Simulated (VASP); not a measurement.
# SrTl2Ge2 (I4/mmm) in VASP: notebook

Runs on SrTl2Ge2. Level: r2SCAN. Tasks: single point.

All numbers are computed with VASP 6.6.1; they aren't measurements. Logs are shortened: lines on timing, memory, paths and dates and some standing lists are left out, and cuts for length are marked.

### 1 The cell of the first run

The structure is tetragonal, space group I4/mmm (No. 139). The conventional cell has a = 4.668 Å, b = 4.668 Å, c = 11.382 Å, α = 90.00°, β = 90.00°, γ = 90.00°. Within 3.4 Å of Ge (site symmetry 4mm) lie 1 Ge at 2.60 Å and 4 Tl at 2.80 Å. Within 3.7 Å of Tl (site symmetry -4m2) lie 4 Ge at 2.80 Å and 4 Tl at 3.30 Å and 4 Sr at 3.68 Å. Within 4.7 Å of Sr (site symmetry 4/mmm) lie 10 Ge at 3.55 to 4.39 Å and 8 Tl at 3.68 Å and 4 Sr at 4.67 Å.

### 2 Single point, r2SCAN

POSCAR

```
SrTl2Ge2
1.0
    0.0000000000      4.6681210000      0.0000000000
    4.6681210000      0.0000000000      0.0000000000
    2.3340610000      2.3340610000     -5.6909120000
Ge Tl Sr
2 2 1
Direct
    0.3860000000      0.3860000000      0.2280000000
    0.6140000000      0.6140000000      0.7720000000
    0.7500000000      0.2500000000      0.5000000000
    0.2500000000      0.7500000000      0.5000000000
    0.0000000000      0.0000000000      0.0000000000
```

INCAR.step1

```
SYSTEM = SrTl2Ge2
ALGO = Normal
EDIFF = 1E-5
ENCUT = 550
GGA = PE
GGA_COMPAT = .FALSE.
ISMEAR = -1
LASPH = .TRUE.
LCHARG = .FALSE.
LREAL = .FALSE.
LWAVE = .TRUE.
NBANDS = 40
NELM = 120
PREC = Accurate
SIGMA = 0.1
```

INCAR.step2

```
SYSTEM = SrTl2Ge2
ALGO = Normal
EDIFF = 1E-6
ENCUT = 550
GGA_COMPAT = .FALSE.
ISIF = 2
ISMEAR = -1
ISTART = 1
LASPH = .TRUE.
LCHARG = .FALSE.
LMIXTAU = .TRUE.
LREAL = .FALSE.
LWAVE = .FALSE.
METAGGA = R2SCAN
NBANDS = 40
NELM = 120
PREC = Accurate
SIGMA = 0.1
```

KPOINTS

```
k-points
0
G
  4 4 4
  0 0 0
```

Potentials or basis: VASP PAW PBE potentials, release 64 (Ge_d, Tl_d, Sr_sv).

Command:

```bash
$ cat potpaw_PBE.64/Ge_d/POTCAR potpaw_PBE.64/Tl_d/POTCAR potpaw_PBE.64/Sr_sv/POTCAR > POTCAR
$ cp INCAR.step1 INCAR
$ mpirun -np 1 vasp_std > vasp.out
$ cp INCAR.step2 INCAR
$ mpirun -np 1 vasp_std > vasp.out
```

OUTCAR:

```text
SYSTEM = SrTl2Ge2
   EDIFF = 1E-6
   ENCUT = 550
   ISIF = 2
   ISMEAR = -1
   ISTART = 1
   LASPH = .TRUE.
   LREAL = .FALSE.
   METAGGA = R2SCAN
   NELM = 120
   PREC = Accurate

 ion  position               nearest neighbor table
   1  0.386  0.386  0.228-   2 2.60   4 2.80   3 2.80   3 2.80   4 2.80   5 3.55   5 3.55   5 3.55
                             5 3.55
   2  0.614  0.614  0.772-   1 2.60   3 2.80   4 2.80   3 2.80   4 2.80   5 3.55   5 3.55   5 3.55
                             5 3.55
   3  0.750  0.250  0.500-   1 2.80   2 2.80   2 2.80   1 2.80   4 3.30   4 3.30   4 3.30   4 3.30
                             5 3.68   5 3.68   5 3.68   5 3.68
   4  0.250  0.750  0.500-   1 2.80   2 2.80   2 2.80   1 2.80   3 3.30   3 3.30   3 3.30   3 3.30
                             5 3.68   5 3.68   5 3.68   5 3.68
   5  0.000  0.000  0.000-   2 3.55   1 3.55   2 3.55   1 3.55   1 3.55   2 3.55   2 3.55   1 3.55
                             3 3.68   4 3.68   4 3.68   3 3.68   4 3.68   3 3.68   4 3.68   3 3.68

  LATTYP: Found a body centered tetragonal cell.
 ALAT       =     4.6681210000
 C/A-ratio  =     2.4382024373

  Lattice vectors:

 A1 = (  -2.3340610000,   2.3340600000,   5.6909120000)
 A2 = (   2.3340600000,  -2.3340610000,   5.6909120000)
 A3 = (   2.3340610000,   2.3340610000,  -5.6909120000)

Analysis of symmetry for initial positions (statically):
=====================================================================
 Subroutine PRICEL returns:
 Original cell was already a primitive cell.

 Routine SETGRP: Setting up the symmetry group for a
 body centered tetragonal supercell.

 Subroutine GETGRP returns: Found 16 space group operations
 (whereof 16 operations were pure point group operations)
 out of a pool of 16 trial point group operations.

The static configuration has the point symmetry D_4h.

Analysis of symmetry for dynamics (positions and initial velocities):
=====================================================================
 Subroutine PRICEL returns:
 Original cell was already a primitive cell.

 Routine SETGRP: Setting up the symmetry group for a
 body centered tetragonal supercell.

 Subroutine GETGRP returns: Found 16 space group operations
 (whereof 16 operations were pure point group operations)
 out of a pool of 16 trial point group operations.

The dynamic configuration has the point symmetry D_4h.

 Subroutine INISYM returns: Found 16 space group operations
 (whereof 16 operations are pure point group operations),
 and found     1 'primitive' translations

----------------------------------------------------------------------------------------

                                     Primitive cell

  volume of cell :     124.0127

  direct lattice vectors                    reciprocal lattice vectors
     0.000000000  4.668121000  0.000000000     0.000000000  0.214218954  0.087859399
     4.668121000  0.000000000  0.000000000     0.214218954  0.000000000  0.087859399
     2.334061000  2.334061000 -5.690912000     0.000000000  0.000000000 -0.175718760

  length of vectors
     4.668121000  4.668121000  6.578917912     0.231536249  0.231536249  0.175718760

  position of ions in fractional coordinates (direct lattice)
     0.386000000  0.386000000  0.228000000
     0.614000000  0.614000000  0.772000000
     0.750000000  0.250000000  0.500000000
     0.250000000  0.750000000  0.500000000
     0.000000000  0.000000000  0.000000000

  ion indices of the primitive-cell ions
   primitive index   ion index
                 1           1
                 2           2
                 3           3
                 4           4
                 5           5

----------------------------------------------------------------------------------------

 KPOINTS: k-points

Automatic generation of k-mesh.
 Grid dimensions read from file:
 generate k-points for:    4    4    4

 Generating k-lattice:

  Cartesian coordinates                     Fractional coordinates (reciprocal lattice)
     0.000000000  0.053554739  0.021964850     0.250000000  0.000000000  0.000000000
     0.053554739  0.000000000  0.021964850     0.000000000  0.250000000  0.000000000
     0.000000000  0.000000000 -0.043929690     0.000000000  0.000000000  0.250000000

  Length of vectors
     0.057884062  0.057884062  0.043929690

  Shift w.r.t. Gamma in fractional coordinates (k-lattice)
     0.000000000  0.000000000  0.000000000

 Subroutine IBZKPT returns following result:
 ===========================================

 Found     13 irreducible k-points:

 Following reciprocal coordinates:
            Coordinates               Weight
  0.000000  0.000000  0.000000      1.000000
  0.250000  0.000000 -0.000000      8.000000
  0.500000  0.000000 -0.000000      4.000000
  0.250000  0.250000 -0.000000      8.000000
  0.500000  0.250000 -0.000000     16.000000
 -0.250000  0.250000  0.000000      4.000000
  0.500000  0.500000 -0.000000      2.000000
  0.000000  0.000000  0.250000      2.000000
  0.500000  0.000000  0.250000      4.000000
 -0.250000  0.000000  0.250000      8.000000
  0.500000  0.500000  0.250000      2.000000
 -0.250000 -0.250000  0.250000      4.000000
  0.000000  0.000000  0.500000      1.000000
   k-points           NKPTS =     13   k-points in BZ     NKDIM =     13   number of bands    NBANDS=     40
   number of dos      NEDOS =    301   number of ions     NIONS =      5
   total plane-waves  NPLWV =  64800
   dimension x,y,z NGX =    36 NGY =   36 NGZ =   50
   dimension x,y,z NGXF=    72 NGYF=   72 NGZF=  100
   ions per type =               2   2   1
   NGX,Y,Z   is equivalent  to a cutoff of  12.82, 12.82, 12.63 a.u.
   NGXF,Y,Z  is equivalent  to a cutoff of  25.64, 25.64, 25.27 a.u.
 SYSTEM =  SrTl2Ge2
   PREC   = accura    normal or accurate (medium, high low for compatibility)
   ISTART =      1    job   : 0-new  1-cont  2-samecut
   ICHARG =      0    charge: 1-file 2-atom 10-const
   ISPIN  =      1    spin polarized calculation?
   LNONCOLLINEAR =      F non collinear calculations
   LSORBIT =      F    spin-orbit coupling
   LASPH  =      T    aspherical Exc in radial PAW
   ENCUT  =  550.0 eV  40.42 Ry    6.36 a.u.   8.93  8.93 12.58*2*pi/ulx,y,z
   NELM   =    120;   NELMIN=  2; NELMDL=  0     # of ELM steps
   EDIFF  = 0.1E-05   stopping-criterion for ELM
   LREAL  =      F    real-space projection
   EDIFFG = 0.1E-04   stopping-criterion for IOM
   NSW    =      0    number of steps for IOM
   IBRION =     -1    ionic relax: 0-MD 1-quasi-New 2-CG
   NFREE  =      0    steps in history (QN), initial steepest desc. (CG)
   ISIF   =      2    stress and relaxation
   ISYM   =      2    0-nonsym 1-usesym 2-fastsym
   POTIM  = 0.5000    time-step for ionic-motion
   TEBEG  =    0.0;   TEEND  =   0.0 temperature during run
   PSTRESS=    0.0 pullay stress
   NELECT =      64.0000    total number of electrons
   NUPDOWN=      -1.0000    fix difference up-down
   EMIN   =  10.00;   EMAX   =-10.00  energy-range for DOS
   EFERMI =   0.00;   METHOD = LEGACY
   ISMEAR =    -1;   SIGMA  =   0.10  broadening in eV -4-tet -1-fermi 0-gaus
   EFERMI_NEDOS =   21; number of points for ismear=-14 and -15
   IALGO  =     38    algorithm
   IMIX   =      4    mixing-type and parameters
     AMIX     =   0.40;   BMIX     =  1.00
     AMIX_MAG =   1.60;   BMIX_MAG =  1.00
  volume/ion in A,a.u.               =      24.80       167.38
  Fermi-wavevector in a.u.,A,eV,Ry     =   1.313145  2.481485 23.461215  1.724351
  Thomas-Fermi vector in A             =   2.443488
   LORBIT       =      0    0 simple, 1 ext, 2 COOP (PROOUT), +10 PAW based schemes
   METAGGA = R2SCAN    functional components
   LHFCALC =     F    Hartree Fock is set to
   AEXX    =    0.0000 exact exchange contribution
   IVDW    =     0    specifies the selected vdW correction
   LEPSILON=     F    determine dielectric tensor
   LRPA    =     F    only Hartree local field effects (RPA)
 non-spin polarized calculation
  energy-cutoff  :      550.00
  volume of cell :      124.01
 maximum number of plane-waves:      3668
   NGX = 17   NGY = 17   NGZ = 25

 number of electron      64.0000009 magnetization

 Free energy of the ion-electron system (eV)
  ---------------------------------------------------
  ext. energy  EPLUGINS =         0.00000000
  ---------------------------------------------------
  free energy    TOTEN  =      -149.51093621 eV

  energy without entropy =     -149.42742241  energy(sigma->0) =     -149.46917931

 E-fermi :   6.3815     XC(G=0): -11.0414

 val. band max:        6.3248422641   @ k =   0.0000   0.0000   0.2500
 cond. band min:       6.4677563604   @ k =  -0.2500   0.0000   0.2500
 fundamental gap:      0.1429140963
 Fermi energy:         6.3815453346

 k-point     1 :       0.0000    0.0000    0.0000
  band No.  band energies     occupation
      1     -31.4612      2.00000
      2     -19.0255      2.00000
      3     -18.9682      2.00000
      4     -18.9682      2.00000
      5     -18.9161      2.00000
      6     -18.9098      2.00000
[... 32 lines left out ...]
     39      11.1262      0.00000
     40      11.4973      0.00000

 k-point     2 :       0.2500    0.0000   -0.0000
  band No.  band energies     occupation
      1     -31.4604      2.00000
      2     -19.0254      2.00000
      3     -18.9688      2.00000
      4     -18.9683      2.00000
      5     -18.9160      2.00000
      6     -18.9095      2.00000
[... 32 lines left out ...]
     39      10.4955      0.00000
     40      10.8394      0.00000

 k-point     3 :       0.5000    0.0000   -0.0000
  band No.  band energies     occupation
      1     -31.4597      2.00000
      2     -19.0253      2.00000
      3     -18.9694      2.00000
      4     -18.9685      2.00000
      5     -18.9159      2.00000
      6     -18.9095      2.00000
[... 32 lines left out ...]
     39      10.9289      0.00000
     40      10.9395      0.00000

 k-point     4 :       0.2500    0.2500   -0.0000
  band No.  band energies     occupation
      1     -31.4597      2.00000
      2     -19.0252      2.00000
      3     -18.9691      2.00000
      4     -18.9690      2.00000
      5     -18.9158      2.00000
      6     -18.9093      2.00000
[... 32 lines left out ...]
     39      10.3369      0.00000
     40      10.9287      0.00000
[... 299 lines left out ...]
     39      11.1214      0.00000
     40      11.9365      0.00000

 k-point    12 :      -0.2500   -0.2500    0.2500
  band No.  band energies     occupation
      1     -31.4597      2.00000
      2     -19.0253      2.00000
      3     -18.9698      2.00000
      4     -18.9686      2.00000
      5     -18.9162      2.00000
      6     -18.9095      2.00000
[... 32 lines left out ...]
     39      10.4349      0.00000
     40      11.5691      0.00000

 k-point    13 :       0.0000    0.0000    0.5000
  band No.  band energies     occupation
      1     -31.4611      2.00000
      2     -19.0257      2.00000
      3     -18.9689      2.00000
      4     -18.9689      2.00000
      5     -18.9174      2.00000
      6     -18.9085      2.00000
[... 32 lines left out ...]
     39       9.6946      0.00000
     40       9.7759      0.00000

------------------------ aborting loop because EDIFF is reached ----------------------------------------

  FORCE on cell =-STRESS in cart. coord.  units (eV):
  Direction    XX          YY          ZZ          XY          YZ          ZX
  --------------------------------------------------------------------------------------
  -------------------------------------------------------------------------------------
  Total        5.5970977      5.5970977      4.7392966      0.0000000     -0.0000004     -0.0000004
  in kB       72.3115031     72.3115031     61.2291734      0.0000000     -0.0000054     -0.0000054
  external PRESSURE =      68.6173932 kB  Pullay stress =       0.0000000 kB

 VOLUME and BASIS-vectors are now :
 -----------------------------------------------------------------------------
  energy-cutoff  :      550.00
  volume of cell :      124.01
      direct lattice vectors                 reciprocal lattice vectors
     0.000000000  4.668121000  0.000000000     0.000000000  0.214218954  0.087859399
     4.668121000  0.000000000  0.000000000     0.214218954  0.000000000  0.087859399
     2.334061000  2.334061000 -5.690912000     0.000000000  0.000000000 -0.175718760

 POSITION                                       TOTAL-FORCE (eV/Angst)
 -----------------------------------------------------------------------------------
      2.33406      2.33406     -1.29753        -0.000000     -0.000000      1.048568
      4.66812      4.66812     -4.39338         0.000000      0.000000     -1.048568
      2.33406      4.66812     -2.84546         0.000000      0.000000      0.000000
      4.66812      2.33406     -2.84546        -0.000000     -0.000000      0.000000
      0.00000      0.00000      0.00000        -0.000000     -0.000000      0.000000
 -----------------------------------------------------------------------------------
    total drift:                                0.000000      0.000000     -0.000000

  FREE ENERGIE OF THE ION-ELECTRON SYSTEM (eV)
  ---------------------------------------------------
  free  energy   TOTEN  =      -149.5109362084 eV

  energy  without entropy=     -149.4274224096  energy(sigma->0) =     -149.46917931
```

Run time: 4.2 min. Hardware: 1 thread of Intel Xeon (Emerald Rapids), shared host; peak memory 0.3 GiB.

What came out:

* Free energy: -149.5109 eV
* Pressure: 6.9 GPa
* Largest force: 1.049 eV/Å
* Band gap on the k mesh: zero (bands 32 and 33 overlap by 0.89 eV)

Forces on the atoms (eV/Å):
```
Ge   0.000  0.000  1.049
Ge   0.000  0.000 -1.049
Tl   0.000  0.000  0.000
Tl   0.000  0.000  0.000
Sr   0.000  0.000  0.000
```

Caveat: the k points lie up to 0.36 Å⁻¹ apart, too coarse for converged energies and pressures of a metal; the PAW data sets were made with another functional, which shifts forces and pressure a little; spin-orbit coupling is left out, which moves the levels of the heavy elements.

### 3 Single point, r2SCAN

POSCAR is that of step 2.

INCAR.step1

```
PREC = Accurate ; ENCUT = 550
ISMEAR = -1 ; SIGMA = 0.1
LREAL = F ; LASPH = T
NELM = 120 ; NBANDS = 40
GGA = PE ; ALGO = Normal
EDIFF = 1E-5 ; LWAVE = T
LCHARG = F ; GGA_COMPAT = F
```

INCAR.step2

```
PREC = Accurate ; ENCUT = 550
EDIFF = 1E-6 ; ISMEAR = -1
SIGMA = 0.1 ; LREAL = F
LASPH = T ; NELM = 120
ALGO = Normal ; ISIF = 2
LWAVE = F ; LCHARG = F
METAGGA = R2SCAN ; LMIXTAU = T
NBANDS = 40 ; ISTART = 1
GGA_COMPAT = F
```

KPOINTS

```
regular mesh
0
Gamma
  4 4 4
```

Potentials or basis: VASP PAW PBE potentials, release 64 (Ge_d, Tl_d, Sr_sv).

Command:

```bash
$ cat potpaw_PBE.64/Ge_d/POTCAR potpaw_PBE.64/Tl_d/POTCAR potpaw_PBE.64/Sr_sv/POTCAR > POTCAR
$ cp INCAR.step1 INCAR
$ mpirun -np 1 vasp_std > vasp.out
$ cp INCAR.step2 INCAR
$ mpirun -np 1 vasp_std > vasp.out
```

Wall time 3.6 min (1 thread of Intel Xeon (Emerald Rapids), shared host); peak memory 0.29 GiB.

The run converged. Its results:

- Free energy: -149.5109 eV
- Pressure: 6.9 GPa
- Largest force: 1.049 eV/Å
- Band gap on the k mesh: zero (bands 32 and 33 overlap by 0.89 eV)

Forces in eV/Å, atoms in the order of the input:
```
Ge   0.000  0.000  1.049
Ge   0.000  0.000 -1.049
Tl   0.000  0.000  0.000
Tl   0.000  0.000  0.000
Sr   0.000  0.000  0.000
```

Stress tensor (GPa, compression positive):
```
7.23 0.00 0.00
0.00 7.23 0.00
0.00 0.00 6.12
```

Levels at points of the mesh, in eV from the Fermi level:
```csv
k point,band 29,band 30,band 31,band 32,band 33,band 34,band 35,band 36
"(0.00, 0.00, 0.00)",-2.99,-2.99,-0.95,-0.95,-0.16,0.76,1.13,3.43
"(0.50, 0.00, 0.00)",-2.22,-1.79,-1.48,-0.80,-0.09,0.35,1.81,3.44
"(0.50, 0.50, 0.00)",-4.28,-3.51,-2.63,-0.47,0.60,1.53,3.33,4.14
"(0.00, 0.00, 0.50)",-3.31,-2.42,-1.81,-0.24,0.62,0.62,2.38,2.53
```

Caveat: the k points lie up to 0.36 Å⁻¹ apart, too coarse for converged energies and pressures of a metal; the PAW data sets were made with another functional, which shifts forces and pressure a little; spin-orbit coupling is left out, which moves the levels of the heavy elements.

The gap in the log of VASP goes by the Fermi energy; the results here count the filled bands.